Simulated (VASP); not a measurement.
Runs of VASP 6.6.1 on ReBi. The structure is that of space group F-43m (No. 216), or close to it. The cells are those of the table. 

| level | cell | smearing | gap on the mesh (eV) | pressure (GPa) |
| --- | --- | --- | --- | --- |
| PBE | a = 4.368 Å, angles 60.0°, 2 atoms | gaussian 0.05 eV | none | 1.7 |
| PBEsol | a = 4.398 Å, angles 60.0°, 2 atoms | gaussian 0.05 eV | none | (a) |
| PBE | a = 4.338 Å, angles 60.0°, 2 atoms | gaussian 0.05 eV | - | 3.6 |
| PBE | a = 4.398 Å, angles 60.0°, 2 atoms | tetrahedron | none | 0.0 |
| PBE | a = 4.109 Å, angles 60.0°, 2 atoms | gaussian 0.05 eV | - | 26.7 |
| PBE | a = 4.316 Å, angles 60.0°, 2 atoms | gaussian 0.05 eV | - | 5.2 |
| RPBE | a = 4.398 Å, angles 60.0°, 2 atoms | tetrahedron | none | 1.7 |
| PBE | a = 4.398 Å, angles 60.0°, 2 atoms | gaussian 0.05 eV | none | 0.0 |

Alike in all rows: task single point; potentials or basis VASP PAW PBE potentials, release 64 (Re, Bi_d); no spin polarisation; k mesh 10 × 10 × 10; cutoff (eV) 520.

Q: Fill in the values left out.

A: (a) -3.4.

Caveats: spin-orbit coupling is left out, which moves the levels of the heavy elements; the PAW data sets were made with another functional, which shifts forces and pressure a little (some runs); tetrahedron occupations give inexact forces and stress in metals (some runs).

A k mesh can miss the band edges, and the runs leave out spin-orbit coupling on Bi, Re.

A gap of «none» marks levels without a gap at the run's occupations.

Wall-clock times with 2 atoms in the input: PBE single point (6 runs), 50 to 82 s each; PBEsol single point, 68 s; RPBE single point, 1.7 min. They ran on one MPI rank of Intel Xeon Platinum 8259CL (Skylake/Cascade Lake). Launch command: `mpirun -np 1 vasp_std > vasp.out`. This isn't a like-for-like benchmark. The hosts were shared, so the times are rough.
